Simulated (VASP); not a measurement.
# Bi2Se3 (R-3m) in VASP: single point with PBE+D3(BJ)

Aim: the single point of Bi2Se3 with PBE+D3(BJ).

All numbers are computed with VASP 6.6.1; they aren't measurements. Logs are shortened: lines on timing, memory, paths and dates and some standing lists are left out, and cuts for length are marked.

## Step 1: The cell of the first run

It takes space group R-3m (No. 166, trigonal). Conventional cell: a = 4.143 Å, b = 4.143 Å, c = 28.426 Å, α = 90.00°, β = 90.00°, γ = 120.00°. Bi (site symmetry 3m) has 6 Se at 2.86 to 3.07 Å within 3.8 Å. Se (site symmetry -3m) has 6 Bi at 3.07 Å and 12 Se at 4.14 to 4.24 Å within 4.3 Å. Within 3.8 Å of Se (site symmetry 3m) lie 3 Bi at 2.86 Å and 3 Se at 3.45 Å.

## Step 2: Single point, PBE+D3(BJ)

File INCAR:

```
SYSTEM = Bi2Se3
PREC = Accurate ; ENCUT = 520
EDIFF = 1E-6 ; ISMEAR = 0
SIGMA = 0.02 ; LREAL = .False.
LASPH = .True. ; NELM = 100
ALGO = Normal ; ISIF = 2
LWAVE = .False. ; LCHARG = .False.
GGA = PE ; IVDW = 12
NBANDS = 32
```

File KPOINTS:

```
regular mesh
0
Gamma
  6 6 6
  0 0 0
```

File POSCAR:

```
Bi2Se3
1.0
    2.0714608086      1.1959584554      9.4751666781
   -2.0714608086      1.1959584554      9.4751666781
    0.0000000000     -2.3919169109      9.4751666781
Bi Se
2 3
Direct
    0.4008825465      0.4008825465      0.4008825465
    0.5991174535      0.5991174535      0.5991174535
    0.0000000000      0.0000000000      0.0000000000
    0.2103659130      0.2103659130      0.2103659130
    0.7896340870      0.7896340870      0.7896340870
```

Potentials or basis: VASP PAW PBE potentials, release 64 (Bi_d, Se).

Started as:

```
> cat potpaw_PBE.64/Bi_d/POTCAR potpaw_PBE.64/Se/POTCAR > POTCAR
> mpirun -np 1 vasp_std > vasp.out
```

OUTCAR:

```text
SYSTEM = Bi2Se3
   PREC = Accurate
   ENCUT = 520
   EDIFF = 1E-6
   ISMEAR = 0
   LREAL = .False.
   LASPH = .True.
   NELM = 100
   ISIF = 2
   GGA = PE
   IVDW = 12
 IVDW          = 12

 ion  position               nearest neighbor table
   1  0.401  0.401  0.401-   5 2.86   5 2.86   5 2.86   3 3.07   3 3.07   3 3.07
   2  0.599  0.599  0.599-   4 2.86   4 2.86   4 2.86   3 3.07   3 3.07   3 3.07
   3  0.000  0.000  0.000-   2 3.07   1 3.07   2 3.07   2 3.07   1 3.07   1 3.07
   4  0.210  0.210  0.210-   2 2.86   2 2.86   2 2.86
   5  0.790  0.790  0.790-   1 2.86   1 2.86   1 2.86

  LATTYP: Found a trigonal (rhomboedric) cell.
 ALAT       =     9.7724127055
 COS(alpha) =     0.9101372224

  Lattice vectors:

 A1 = (   2.0714608086,   1.1959584554,   9.4751666781)
 A2 = (  -2.0714608086,   1.1959584554,   9.4751666781)
 A3 = (   0.0000000000,  -2.3919169109,   9.4751666781)

Analysis of symmetry for initial positions (statically):
=====================================================================
 Subroutine PRICEL returns:
 Original cell was already a primitive cell.

 Routine SETGRP: Setting up the symmetry group for a
 trigonal (rhombohedral) supercell.

 Subroutine GETGRP returns: Found 12 space group operations
 (whereof 12 operations were pure point group operations)
 out of a pool of 12 trial point group operations.

The static configuration has the point symmetry D_3d.

Analysis of symmetry for dynamics (positions and initial velocities):
=====================================================================
 Subroutine PRICEL returns:
 Original cell was already a primitive cell.

 Routine SETGRP: Setting up the symmetry group for a
 trigonal (rhombohedral) supercell.

 Subroutine GETGRP returns: Found 12 space group operations
 (whereof 12 operations were pure point group operations)
 out of a pool of 12 trial point group operations.

The dynamic configuration has the point symmetry D_3d.

 Subroutine INISYM returns: Found 12 space group operations
 (whereof 12 operations are pure point group operations),
 and found     1 'primitive' translations

----------------------------------------------------------------------------------------

                                     Primitive cell

  volume of cell :     140.8416

  direct lattice vectors                    reciprocal lattice vectors
     2.071460809  1.195958455  9.475166678     0.241375554  0.139358241  0.035179680
    -2.071460809  1.195958455  9.475166678    -0.241375554  0.139358241  0.035179680
     0.000000000 -2.391916911  9.475166678     0.000000000 -0.278716482  0.035179680

  length of vectors
     9.772412705  9.772412705  9.772412705     0.280927904  0.280927904  0.280927904

  position of ions in fractional coordinates (direct lattice)
     0.400882547  0.400882547  0.400882547
     0.599117453  0.599117453  0.599117453
     0.000000000  0.000000000  0.000000000
     0.210365913  0.210365913  0.210365913
     0.789634087  0.789634087  0.789634087

  ion indices of the primitive-cell ions
   primitive index   ion index
                 1           1
                 2           2
                 3           3
                 4           4
                 5           5

----------------------------------------------------------------------------------------

 KPOINTS: regular mesh

Automatic generation of k-mesh.
 Grid dimensions read from file:
 generate k-points for:    6    6    6

 Generating k-lattice:

  Cartesian coordinates                     Fractional coordinates (reciprocal lattice)
     0.040229259  0.023226374  0.005863280     0.166666667  0.000000000  0.000000000
    -0.040229259  0.023226374  0.005863280     0.000000000  0.166666667  0.000000000
     0.000000000 -0.046452747  0.005863280    -0.000000000 -0.000000000  0.166666667

  Length of vectors
     0.046821317  0.046821317  0.046821317

  Shift w.r.t. Gamma in fractional coordinates (k-lattice)
     0.000000000  0.000000000  0.000000000

 Subroutine IBZKPT returns following result:
 ===========================================

 Found     32 irreducible k-points:

 Following reciprocal coordinates:
            Coordinates               Weight
  0.000000  0.000000  0.000000      1.000000
  0.166667  0.000000 -0.000000      6.000000
  0.333333  0.000000 -0.000000      6.000000
  0.500000  0.000000  0.000000      3.000000
  0.166667  0.166667 -0.000000      6.000000
  0.333333  0.166667  0.000000     12.000000
[... 16 lines left out ...]
  0.500000  0.500000  0.166667      6.000000
 -0.333333  0.500000  0.166667     12.000000
 [... further k-points ...]
   k-points           NKPTS =     32   k-points in BZ     NKDIM =     32   number of bands    NBANDS=     32
   number of dos      NEDOS =    301   number of ions     NIONS =      5
   total plane-waves  NPLWV = 512000
   dimension x,y,z NGX =    80 NGY =   80 NGZ =   80
   dimension x,y,z NGXF=   160 NGYF=  160 NGZF=  160
   ions per type =               2   3
   NGX,Y,Z   is equivalent  to a cutoff of  13.61, 13.61, 13.61 a.u.
   NGXF,Y,Z  is equivalent  to a cutoff of  27.22, 27.22, 27.22 a.u.
 SYSTEM =  Bi2Se3
   PREC   = accura    normal or accurate (medium, high low for compatibility)
   ISTART =      0    job   : 0-new  1-cont  2-samecut
   ICHARG =      2    charge: 1-file 2-atom 10-const
   ISPIN  =      1    spin polarized calculation?
   LNONCOLLINEAR =      F non collinear calculations
   LSORBIT =      F    spin-orbit coupling
   LASPH  =      T    aspherical Exc in radial PAW
   ENCUT  =  520.0 eV  38.22 Ry    6.18 a.u.  18.17 18.17 18.17*2*pi/ulx,y,z
   NELM   =    100;   NELMIN=  2; NELMDL= -5     # of ELM steps
   EDIFF  = 0.1E-05   stopping-criterion for ELM
   LREAL  =      F    real-space projection
   EDIFFG = 0.1E-04   stopping-criterion for IOM
   NSW    =      0    number of steps for IOM
   IBRION =     -1    ionic relax: 0-MD 1-quasi-New 2-CG
   NFREE  =      0    steps in history (QN), initial steepest desc. (CG)
   ISIF   =      2    stress and relaxation
   ISYM   =      2    0-nonsym 1-usesym 2-fastsym
   POTIM  = 0.5000    time-step for ionic-motion
   TEBEG  =    0.0;   TEEND  =   0.0 temperature during run
   PSTRESS=    0.0 pullay stress
   NELECT =      48.0000    total number of electrons
   NUPDOWN=      -1.0000    fix difference up-down
   EMIN   =  10.00;   EMAX   =-10.00  energy-range for DOS
   EFERMI =   0.00;   METHOD = LEGACY
   ISMEAR =     0;   SIGMA  =   0.02  broadening in eV -4-tet -1-fermi 0-gaus
   EFERMI_NEDOS =   21; number of points for ismear=-14 and -15
   IALGO  =     38    algorithm
   IMIX   =      4    mixing-type and parameters
     AMIX     =   0.40;   BMIX     =  1.00
     AMIX_MAG =   1.60;   BMIX_MAG =  1.00
  volume/ion in A,a.u.               =      28.17       190.09
  Fermi-wavevector in a.u.,A,eV,Ry     =   1.143523  2.160945 17.791591  1.307645
  Thomas-Fermi vector in A             =   2.280218
   LORBIT       =      0    0 simple, 1 ext, 2 COOP (PROOUT), +10 PAW based schemes
   GGA     = PE    functional components
   LHFCALC =     F    Hartree Fock is set to
   AEXX    =    0.0000 exact exchange contribution
   IVDW    =    12    specifies the selected vdW correction
   LEPSILON=     F    determine dielectric tensor
   LRPA    =     F    only Hartree local field effects (RPA)
 non-spin polarized calculation
 Gauss-broadening in eV      SIGMA  =   0.02
  energy-cutoff  :      520.00
  volume of cell :      140.84
 maximum number of plane-waves:      3833
 NGX is ok and might be reduce to    80

 number of electron      47.9999995 magnetization

 Free energy of the ion-electron system (eV)
  ---------------------------------------------------
  ext. energy  EPLUGINS =         0.00000000
  ---------------------------------------------------
  free energy    TOTEN  =       -20.14658405 eV

  energy without entropy =      -20.14658405  energy(sigma->0) =      -20.14658405

 E-fermi :   5.1815     XC(G=0):  -9.5444

 val. band max:        5.1010796701   @ k =   0.0000   0.0000   0.0000
 cond. band min:       5.2601715205   @ k =   0.0000   0.0000   0.0000
 fundamental gap:      0.1590918504
 Fermi energy:         5.1815282550

 k-point     1 :       0.0000    0.0000    0.0000
  band No.  band energies     occupation
      1     -18.0774      2.00000
      2     -18.0774      2.00000
      3     -18.0756      2.00000
      4     -18.0756      2.00000
      5     -18.0686      2.00000
      6     -18.0659      2.00000
[... 24 lines left out ...]
     31      10.8716      0.00000
     32      12.0046      0.00000

 k-point     2 :       0.1667    0.0000   -0.0000
  band No.  band energies     occupation
      1     -18.0810      2.00000
      2     -18.0786      2.00000
      3     -18.0711      2.00000
      4     -18.0693      2.00000
      5     -18.0650      2.00000
      6     -18.0625      2.00000
[... 24 lines left out ...]
     31      10.1139      0.00000
     32      11.0458      0.00000

 k-point     3 :       0.3333    0.0000   -0.0000
  band No.  band energies     occupation
      1     -18.0907      2.00000
      2     -18.0864      2.00000
      3     -18.0691      2.00000
      4     -18.0642      2.00000
      5     -18.0639      2.00000
      6     -18.0606      2.00000
[... 24 lines left out ...]
     31       9.5183      0.00000
     32      11.4645      0.00000

 k-point     4 :       0.5000    0.0000    0.0000
  band No.  band energies     occupation
      1     -18.0962      2.00000
      2     -18.0909      2.00000
      3     -18.0719      2.00000
      4     -18.0668      2.00000
      5     -18.0642      2.00000
      6     -18.0593      2.00000
[... 24 lines left out ...]
     31       9.2804      0.00000
     32      11.0773      0.00000

 k-point     5 :       0.1667    0.1667   -0.0000
  band No.  band energies     occupation
      1     -18.0810      2.00000
      2     -18.0785      2.00000
      3     -18.0711      2.00000
      4     -18.0693      2.00000
      5     -18.0650      2.00000
      6     -18.0625      2.00000
[... 584 lines left out ...]
     31       9.9663      0.00000
     32      11.0285      0.00000

 k-point    22 :      -0.1667    0.3333    0.1667
  band No.  band energies     occupation
      1     -18.0892      2.00000
      2     -18.0850      2.00000
      3     -18.0688      2.00000
      4     -18.0673      2.00000
      5     -18.0640      2.00000
      6     -18.0626      2.00000
[... 24 lines left out ...]
     31       9.5984      0.00000
     32      11.9518      0.00000

 k-point    23 :       0.5000    0.5000    0.1667
  band No.  band energies     occupation
      1     -18.0906      2.00000
      2     -18.0865      2.00000
      3     -18.0691      2.00000
      4     -18.0643      2.00000
      5     -18.0639      2.00000
      6     -18.0606      2.00000
[... 24 lines left out ...]
     31       9.4386      0.00000
     32      11.2761      0.00000

 k-point    24 :      -0.3333    0.5000    0.1667
  band No.  band energies     occupation
      1     -18.0891      2.00000
      2     -18.0851      2.00000
      3     -18.0688      2.00000
      4     -18.0673      2.00000
      5     -18.0640      2.00000
      6     -18.0626      2.00000
[... 24 lines left out ...]
     31       9.9767      0.00000
     32      11.5551      0.00000

 [... further k-points ...]

------------------------ aborting loop because EDIFF is reached ----------------------------------------

 Edisp (eV)   -2.01813

 E8    (eV) :    -0.9132

  FORCE on cell =-STRESS in cart. coord.  units (eV):
  Direction    XX          YY          ZZ          XY          YZ          ZX
  --------------------------------------------------------------------------------------
  -------------------------------------------------------------------------------------
  Total       0.01713     0.01713     0.01121     0.00000    -0.00000     0.00000
  in kB       0.19490     0.19490     0.12749     0.00000    -0.00000     0.00000
  external pressure =        0.17 kB  Pullay stress =        0.00 kB

 VOLUME and BASIS-vectors are now :
 -----------------------------------------------------------------------------
  energy-cutoff  :      520.00
  volume of cell :      140.84
      direct lattice vectors                 reciprocal lattice vectors
     2.071460809  1.195958455  9.475166678     0.241375554  0.139358241  0.035179680
    -2.071460809  1.195958455  9.475166678    -0.241375554  0.139358241  0.035179680
     0.000000000 -2.391916911  9.475166678     0.000000000 -0.278716482  0.035179680

 POSITION                                       TOTAL-FORCE (eV/Angst)
 -----------------------------------------------------------------------------------
      0.00000     -0.00000     11.39529         0.000000      0.000000     -0.010116
      0.00000     -0.00000     17.03021         0.000000     -0.000000      0.010116
      0.00000      0.00000      0.00000         0.000000      0.000000     -0.000000
      0.00000     -0.00000      5.97976         0.000000      0.000000     -0.011001
      0.00000     -0.00000     22.44574         0.000000     -0.000000      0.011001
 -----------------------------------------------------------------------------------
    total drift:                               -0.000000      0.000000      0.000000

  FREE ENERGIE OF THE ION-ELECTRON SYSTEM (eV)
  ---------------------------------------------------
  free  energy   TOTEN  =       -22.1647111060 eV

  energy  without entropy=      -22.1647111060  energy(sigma->0) =      -22.16471111
```

Wall time 25 min (1 thread of Intel Xeon 8259CL, shared host); peak memory 0.96 GiB.

Results:

- Free energy: -22.1647 eV
- Pressure: 0.0 GPa
- Largest force: 0.011 eV/Å
- Band gap on the k mesh: 0.16 eV
- Dispersion energy per atom: -0.404 eV

Forces in eV/Å, atoms in the order of the input:
```
Bi   0.000  0.000 -0.010
Bi   0.000  0.000  0.010
Se   0.000  0.000  0.000
Se   0.000  0.000 -0.011
Se   0.000  0.000  0.011
```

Levels at points of the mesh, in eV from the valence-band top:
```
           k point  band 21  band 22  band 23  band 24  band 25  band 26  band 27  band 28
(0.00, 0.00, 0.00)    -1.91    -1.25    -1.25     0.00     0.16     1.30     1.30     2.11
(0.50, 0.00, 0.00)    -3.07    -2.29    -1.27    -0.56     0.77     1.78     2.95     3.10
(0.50, 0.50, 0.00)    -1.98    -1.93    -1.76    -1.01     1.28     1.91     2.52     2.95
(0.50, 0.50, 0.50)    -1.59    -1.48    -1.48    -0.54     0.68     1.65     1.65     2.00
```

Caveat: spin-orbit coupling is left out, which moves the levels of the heavy elements. A k mesh can miss the band edges.
